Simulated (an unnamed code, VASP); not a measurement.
Ti: VASP beside the unnamed code

The input INCAR:

```
SYSTEM = Ti
PREC = Accurate
ENCUT = 520
EDIFF = 1E-7
ISMEAR = 0
SIGMA = 0.15
LREAL = .FALSE.
LASPH = .TRUE.
NELM = 80
ALGO = Fast
ISIF = 2
LWAVE = .FALSE.
LCHARG = .FALSE.
GGA = PE
NBANDS = 19
```

File KPOINTS:

```
Automatic mesh
0
G
  18 18 10
  0 0 0
```

The input POSCAR:

```
Ti
1.0
    2.9382568838      0.0000000000      0.0000000000
   -1.4691284419      2.5446051042      0.0000000000
    0.0000000000      0.0000000000      4.6505573013
Ti
2
Direct
    0.3078079954      0.6666666667      0.2272070328
    0.6921920046      0.3333333333      0.7727929672
```

Input for the unnamed code:

```yaml
crystal:
  lattice:
    - [2.9382568838, 0.0, 0.0]
    - [-1.4691284419, 2.5446051042, 0.0]
    - [0.0, 0.0, 4.6505573013]
  atoms:
    - { symbol: Ti, position: [0.3078079954, 0.6666666667, 0.2272070328] }
    - { symbol: Ti, position: [0.6921920046, 0.3333333333, 0.7727929672] }
basis:
  ecutwfc: 520.0
kpoints:
  mp_grid: { grid: [18, 18, 10] }
hamiltonian:
  xc: pbe
  pseudopotentials: { kind: paw, paw: { folder: soft_1 } }
scf:
  occupations: { method: gaussian, width: 0.15 }
output:
  forces: true
  stress: true
  eigenvalues: true
```

Change from the starting cell: mode 4 frozen in at -0.075 Å and mode 6 at -0.106 Å (largest displacements).

Alike in both runs: task single point; functional PBE; k mesh 18 × 18 × 10; occupations gaussian, width 0.15 eV; no spin polarisation.

```csv
,VASP,unnamed code
version,VASP 6.6.1,unnamed code
potentials or method,"VASP PAW PBE potentials, release 64 (Ti_sv)","scalar-relativistic, plane waves, PAW"
plane-wave cutoff (eV),520,520
valence electrons in the cell,24,24
```

```tsv
	VASP	unnamed code	unnamed code less VASP
gap on the k mesh at the Fermi level (eV)	none	none	-
pressure (GPa)	1.7	1.9	+0.25
traceless stress, the component that is largest in VASP (GPa)	2.24	2.26	+0.017
rms of the force components (eV/Å)	0.587	0.588	+0.0006
```

Atom by atom the forces differ by 0.001 eV/Å (rms over components). A gap of «none» marks a metal or a gap that the smearing closes.

Run times:

- unnamed code: 119 s of wall time on 1 thread of an Arm Neoverse N1, started by `dft run input.yaml --threads 1 --pin off --max-ram 2048MiB --backend cpu --events-out ev --progress --plain --runs-dir out`.

Each run was timed once on a host shared with other jobs, which can slow it. A time includes anything else that the run computed. The unnamed code was a development build.
